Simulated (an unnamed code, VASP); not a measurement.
TiAl: VASP beside the unnamed code

Contents of INCAR:

```
SYSTEM = TiAl
PREC     = Accurate       ! precision mode
ENCUT    = 520            ! plane-wave cutoff, eV
EDIFF    = 1E-7           ! SCF threshold, eV
ISMEAR   = 0              ! smearing method
SIGMA    = 0.1            ! smearing width, eV
LREAL    = .False.        ! projectors in reciprocal space
LASPH    = .True.         ! aspherical terms in the spheres
NELM     = 80             ! most SCF steps
ALGO     = Normal         ! electronic algorithm
ISIF     = 2              ! what is computed and relaxed
LWAVE    = .False.        ! write WAVECAR
LCHARG   = .False.        ! write CHGCAR
GGA      = CA             ! functional
NBANDS   = 14             ! bands
```

File KPOINTS:

```
Automatic mesh
0
Gamma
  6 6 6
  0 0 0
```

POSCAR

```
TiAl
1.0
    3.1790640000      0.0000000000      0.0000000000
    0.0000000000      3.1790640000      0.0000000000
    0.0000000000      0.0000000000      3.1790640000
Ti Al
1 1
Direct
    0.0000000000      0.0000000000      0.0000000000
    0.5000000000      0.5000000000      0.5000000000
```

Input for the unnamed code:

```yaml
crystal:
  lattice:
    - [3.179064, 0.0, 0.0]
    - [0.0, 3.179064, 0.0]
    - [0.0, 0.0, 3.179064]
  atoms:
    - { symbol: Ti, position: [0.0, 0.0, 0.0] }
    - { symbol: Al, position: [0.5, 0.5, 0.5] }
basis:
  ecutwfc: 420
kpoints:
  mp_grid: { grid: [6, 6, 6] }
hamiltonian:
  xc: lda
  pseudopotentials: { kind: paw, paw: { folder: soft_1 } }
scf:
  occupations: { method: gaussian, width: 0.1 }
output:
  forces: true
  stress: true
  eigenvalues: true
```

Alike in both runs: task single point; functional LDA; k mesh 6 × 6 × 6; occupations gaussian, width 0.1 eV; no spin polarisation.

|  | VASP | unnamed code |
| --- | --- | --- |
| version | VASP 6.6.1 | unnamed code |
| potentials or method | VASP PAW LDA potentials, release 64 (Ti_sv, Al), cutoff 520 eV | scalar-relativistic, plane waves, PAW |
| valence electrons in the cell | 15 | 15 |

```tsv
	VASP	unnamed code	unnamed code less VASP
gap on the k mesh at the Fermi level (eV)	none	none	-
pressure (GPa)	-5.9	-6.1	-0.17
```

LDA's correlation is that of Perdew and Zunger in VASP and of Perdew and Wang (1992) in the unnamed code. A gap of «none» marks a metal or a gap that the smearing closes.

Run times:

- unnamed code: 0.36 s of wall time on 2 threads of an Arm Neoverse V2, started by `dft run input.yaml --threads 2 --pin off --max-ram 5120MiB --backend cpu --events-out ev --progress --plain --runs-dir out`.

Each time is that of a single run on a shared host, so it is rough. A run may also have computed things that aren't shown. The unnamed code was a development build. These times show the scale of the cost.
